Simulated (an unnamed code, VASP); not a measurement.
# One calculation of CsCaBr3, two programs

```
Cs Ca Br
1.0
     5.70867    0.00000    0.00000
     0.00000    5.70867    0.00000
     0.00000    0.00000    5.70867
Cs Ca Br
1 1 3
Direct
  0.99368 0.99368 0.99368
  0.50000 0.50000 0.50000
  0.50000 0.00000 0.50000
  0.00000 0.50000 0.50000
  0.50000 0.50000 0.00000
```

Alike in both runs: task single point; functional LDA; k mesh 4 × 4 × 4; occupations gaussian, width 0.05 eV; no spin polarisation.

```csv
,VASP,unnamed code
version,VASP 6.6.1,unnamed code
potentials or method,"VASP PAW LDA potentials, release 64 (Cs_sv, Ca_sv, Br)","scalar-relativistic, plane waves, PAW"
plane-wave cutoff (eV),500,420
valence electrons in the cell,40,40
```

VASP gave:

```
gap on the k mesh at the Fermi level (eV) : 4.09
least direct gap on the mesh (eV)         : 4.34
pressure (GPa)                            : -2.0
rms of the force components (eV/Å)        : 0.004
```

Question: What did the unnamed code give for the same quantities?

Answer: gap on the k mesh at the Fermi level (eV): 4.08; least direct gap on the mesh (eV): 4.33; pressure (GPa): -2.1; rms of the force components (eV/Å): 0.004.

LDA's correlation is that of Perdew and Zunger in VASP and of Perdew and Wang (1992) in the unnamed code. Atom by atom the forces differ by 0.000 eV/Å (rms over components).

Neither program's run includes spin-orbit coupling.
